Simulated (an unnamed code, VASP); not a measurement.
## Two plane-wave programs on C

INCAR

```
SYSTEM = C
  PREC = Accurate
  ENCUT = 600
  EDIFF = 1E-6
  ISMEAR = 0
  SIGMA = 0.03
  LREAL = .False.
  LASPH = .True.
  NELM = 120
  ALGO = Normal
  ISIF = 2
  LWAVE = .False.
  LCHARG = .False.
  GGA = PE
  IVDW = 12
  NBANDS = 36
  GGA_COMPAT = .False.
```

File KPOINTS:

```
regular mesh
0
Gamma
  15 15 2
  0 0 0
```

Contents of POSCAR:

```
C
1.0
   -2.4647935466      0.0000000000      0.0000000000
   -1.2323967733     -2.1345738265      0.0000000000
   -2.0539946222     -1.4230492176     20.8066193286
C
12
Direct
    0.5427642364      0.5014634263      0.2478048605
    0.5427642364      0.3903523152      0.9144715272
    0.0427642364     -0.0540921292      0.5811381939
    0.6238857636      0.6096254626      0.0855618061
    0.6238857636      0.4985143515      0.7522284728
    0.1238857636      0.0540699070      0.4188951395
    0.4572288936      0.3874163025      0.4188755462
    0.9572288936     -0.0570281419      0.0855422129
   -0.0427711064     -0.1681392530      0.7522088796
    0.2094211065      0.0570059197      0.9144911204
    0.7094211064     -0.3874385247      0.5811577871
    0.2094211065      0.1681170308      0.2478244538
```

Input for the unnamed code:

```yaml
crystal:
  lattice:
    - [-2.4647935466, 0.0, 0.0]
    - [-1.2323967733, -2.1345738265, 0.0]
    - [-2.0539946222, -1.4230492176, 20.8066193286]
  atoms:
    - { symbol: C, position: [0.5427642364, 0.5014634263, 0.2478048605] }
    - { symbol: C, position: [0.5427642364, 0.3903523152, 0.9144715272] }
    - { symbol: C, position: [0.0427642364, -0.0540921292, 0.5811381939] }
    - { symbol: C, position: [0.6238857636, 0.6096254626, 0.0855618061] }
    - { symbol: C, position: [0.6238857636, 0.4985143515, 0.7522284728] }
    - { symbol: C, position: [0.1238857636, 0.054069907, 0.4188951395] }
    - { symbol: C, position: [0.4572288936, 0.3874163025, 0.4188755462] }
    - { symbol: C, position: [0.9572288936, -0.0570281419, 0.0855422129] }
    - { symbol: C, position: [-0.0427711064, -0.168139253, 0.7522088796] }
    - { symbol: C, position: [0.2094211065, 0.0570059197, 0.9144911204] }
    - { symbol: C, position: [0.7094211064, -0.3874385247, 0.5811577871] }
    - { symbol: C, position: [0.2094211065, 0.1681170308, 0.2478244538] }
basis:
  ecutwfc: 520.0
kpoints:
  mp_grid: { grid: [15, 15, 2] }
hamiltonian:
  xc: pbe
  pseudopotentials: { kind: paw, paw: { folder: soft_1 } }
  dispersion: d3bj
scf:
  occupations: { method: gaussian, width: 0.03 }
output:
  forces: true
  stress: true
  eigenvalues: true
```

Alike in both runs: task single point; functional PBE; dispersion D3(BJ); k mesh 15 × 15 × 2; occupations gaussian, width 0.03 eV; no spin polarisation.

```csv
,VASP,unnamed code
version,VASP 6.6.1,unnamed code
potentials or method,"VASP PAW PBE potentials, release 64 (C)","scalar-relativistic, plane waves, PAW"
plane-wave cutoff (eV),600,520
valence electrons in the cell,48,48
```

|  | VASP | unnamed code | unnamed code less VASP |
| --- | --- | --- | --- |
| gap on the k mesh at the Fermi level (eV) | 0.06 | 0.06 | 0.000 |
| least direct gap on the mesh (eV) | 0.06 | 0.06 | 0.000 |
| pressure (GPa) | 0.0 | 0.0 | -0.02 |
| traceless stress, the component that is largest in VASP (GPa) | -0.58 | -0.25 | +0.330 |
| rms of the force components (eV/Å) | 0.007 | 0.007 | 0.0000 |

Atom by atom the forces differ by 0.000 eV/Å (rms over components).

Run times:

- unnamed code: 92 s of wall time on 2 threads of an Arm Neoverse N1, started by `dft run input.yaml --threads 2 --pin off --max-ram 4096MiB --backend cpu --events-out ev --progress --plain --runs-dir out`.

Each run was timed once on a shared host, so it is rough. A time includes anything else that the run computed. The unnamed code was a development build.
